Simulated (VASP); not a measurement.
**O: single point with LDA**

The system is O.

```
O
1.0
     4.28420    0.00000    0.00000
     0.00000    4.28420    0.00000
     0.00000    0.00000    4.28420
O
3
Direct
  0.50000 0.50000 0.00000
  0.50000 0.00000 0.50000
  0.00000 0.50000 0.50000
```

```yaml
Program: VASP 6.6.1
Task: single point
Functional: LDA
Potentials_or_basis: VASP PAW LDA potentials, release 64 (O)
Cutoff: 600 eV
k_mesh: 6 × 6 × 6
Occupations: methfessel-paxton, width 0.1 eV
Spin: no spin polarisation
Dipole_correction: no
Further_INCAR_settings: ALGO = Normal; EDIFF = 1e-06; NBANDS = 16
```

```json
{
 "Pressure": "-11.3 GPa",
 "Band gap on the k mesh": "zero (bands 9 and 10 overlap by 0.48 eV)"
}
```

Levels at points of the mesh, in eV from the Fermi level:
| k point | band 6 | band 7 | band 8 | band 9 | band 10 | band 11 | band 12 | band 13 |
| --- | --- | --- | --- | --- | --- | --- | --- | --- |
| (0.00, 0.00, 0.00) | -1.10 | -0.08 | -0.08 | -0.08 | 0.27 | 0.27 | 0.27 | 8.32 |
| (0.50, 0.00, 0.00) | -0.62 | -0.52 | -0.28 | -0.28 | -0.18 | 0.17 | 0.17 | 10.29 |
| (0.50, 0.50, 0.00) | -0.42 | -0.38 | -0.38 | -0.27 | -0.27 | 0.21 | 0.35 | 11.47 |
| (0.50, 0.50, 0.50) | -1.04 | -1.04 | 0.21 | 0.21 | 0.35 | 0.35 | 0.35 | 11.64 |

Run time: 28 s on 1 thread of Intel Xeon 8259CL, with other jobs on the host, peak memory 0.16 GiB.

Caveat: the cell stands under tension.
